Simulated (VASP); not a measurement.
# GaCuSe2: single point with PBEsol

Crystal: GaCuSe2.

```
CELL_PARAMETERS angstrom
-2.79069 2.79069 5.47600
2.79069 -2.79069 5.47600
2.79069 2.79069 -5.47600
ATOMIC_POSITIONS crystal
Se 0.12562 0.62500 0.00062
Se 0.87500 0.87438 0.49938
Se 0.62438 0.12500 0.99938
Se 0.37500 0.37562 0.50062
Ga 0.25000 0.75000 0.50000
Ga 0.50000 0.50000 0.00000
Cu 0.75000 0.25000 0.50000
Cu 0.00000 0.00000 0.00000
```

```yaml
Program: VASP 6.6.1
Task: single point
Functional: PBEsol
Potentials_or_basis: VASP PAW PBE potentials, release 64 (Se, Ga_d, Cu)
Cutoff: 520 eV
k_mesh: 7 × 7 × 7
Occupations: fermi-dirac, width 0.05 eV
Spin: no spin polarisation
```

```json
{
  "Pressure": "1.0 GPa",
  "Largest force": "0.453 eV/Å",
  "Band gap on the k mesh": "0.27 eV"
}
```

Forces in eV/Å, atoms in the order of the input:
```
Se   0.000 -0.453  0.000
Se   0.453  0.000  0.000
Se   0.000  0.453  0.000
Se  -0.453  0.000  0.000
Ga   0.000  0.000  0.000
Ga   0.000  0.000  0.000
Cu   0.000  0.000  0.000
Cu   0.000  0.000  0.000
```

Stress tensor (GPa, compression positive):
```
0.89 0.00 0.00
0.00 0.89 0.00
0.00 0.00 1.10
```

Levels at points of the mesh, in eV from the valence-band top:
| k point | band 34 | band 35 | band 36 | band 37 | band 38 | band 39 |
| --- | --- | --- | --- | --- | --- | --- |
| (0.00, 0.00, 0.00) | -0.13 | -0.13 | 0.00 | 0.27 | 1.78 | 2.26 |

It took 11 min on 1 thread of Oxide Virtual Turin-like Processor, on a shared host, peak memory 0.48 GiB.

Caveat: semilocal functionals underestimate gaps, and a narrow one can read as zero; the PAW data sets were made with another functional, which shifts forces and pressure a little.
